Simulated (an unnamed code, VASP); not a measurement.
**LaZn: VASP beside the unnamed code**

```
CELL_PARAMETERS angstrom
3.75000 0.00000 0.00000
0.00000 3.75000 0.00000
0.00000 0.00000 3.71250
ATOMIC_POSITIONS crystal
La 0.50000 0.50000 0.50000
Zn 0.00000 0.00000 0.00000
```

Change from the starting cell: zz strain of -1 %.

Alike in both runs: task single point; functional LDA; k mesh 9 × 9 × 9; occupations fermi-dirac, width 0.05 eV; no spin polarisation.

|  | VASP | unnamed code |
| --- | --- | --- |
| version | VASP 6.6.1 | unnamed code |
| potentials or method | VASP PAW LDA potentials, release 64 (La, Zn), cutoff 520 eV | all-electron LAPW, scalar-relativistic |

```csv
,VASP,unnamed code,unnamed code less VASP
pressure (GPa),-3.6,-3.6,-0.02
"traceless stress, the component that is largest in VASP (GPa)",0.18,0.18,-0.001
```

LDA's correlation is that of Perdew and Zunger in VASP and of Perdew and Wang (1992) in the unnamed code. The unnamed code ran all-electron here, and VASP with PAW potentials.

Spin-orbit coupling is off throughout.

Time and hardware:

|  | VASP | unnamed code |
| --- | --- | --- |
| wall time | not given | 22 s |
| run on | 1 core | 1 thread |
| processor | Intel Xeon Platinum 8488C (Sapphire Rapids) | Arm Neoverse V1 |
| launch command | `mpirun -np 1 vasp_std > vasp.out` | `dft run input.yaml --threads 1 --pin off --max-ram 3072MiB --backend cpu --events-out ev --progress --plain --runs-dir out` |

Each time is that of a single run on a host shared with other jobs, which can slow it. A time includes anything else that the run computed. The unnamed code was a development build. These times show the scale of the cost.
